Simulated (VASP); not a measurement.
Wanted: the native input for a VASP 6.6.1 run.

- Task: electric field gradients
- Functional: PBEsol
- Potentials or basis: VASP PAW PBE potentials, release 64 (Al)
- Cutoff: 400 eV
- k mesh: 14 × 14 × 14
- Occupations: fermi-dirac, width 0.05 eV
- Spin: no spin polarisation
- Dipole correction: no
- Further INCAR settings: ALGO = Normal; EDIFF = 1e-08; NBANDS = 8

The structure of Al lies in POSCAR:

```
Al
1.0
    0.0000000000      2.0442198000      2.0239800000
    2.0442198000      0.0000000000      2.0239800000
    2.0442198000      2.0442198000      0.0000000000
Al
1
Direct
    0.0000000000      0.0000000000      0.0000000000
```

This cell differs from its parent crystal: equal xx and yy strain of +1 %.

These files were run (other wordings do the same):

INCAR

```
ALGO = Normal
EDIFF = 1E-8
ENCUT = 400
GGA = PS
GGA_COMPAT = False
ISIF = 2
ISMEAR = -1
LASPH = True
LCHARG = False
LEFG = True
LREAL = False
LWAVE = False
NBANDS = 8
NELM = 120
PREC = Accurate
SIGMA = 0.05
```

KPOINTS

```
k-points
0
Gamma
  14 14 14
```

Potentials or basis: VASP PAW PBE potentials, release 64 (Al).

Run with:

```sh
$ cat potpaw_PBE.64/Al/POTCAR > POTCAR
$ mpirun -np 1 vasp_std > vasp.out
```

Results of the run:

| Property | Result |
| --- | --- |
| Pressure | -3.4 GPa |
| Band gap on the k mesh | zero (an odd number of electrons rules out a gap without spin polarisation) |
| Largest electric field gradient by atom | Al -0.4 V/Å² |

Caveat: the cell differs from its parent crystal (equal xx and yy strain of +1 %); the cell stands under tension; without QUAD_EFG the Cq values of the log hold for a quadrupole moment of 1 mb, not for the nuclei; the PAW data sets were made with another functional, which shifts forces and pressure a little.

Wall time 17 s on 1 thread of AMD EPYC (Zen 3), with other jobs on the host, peak memory 0.1 GiB.
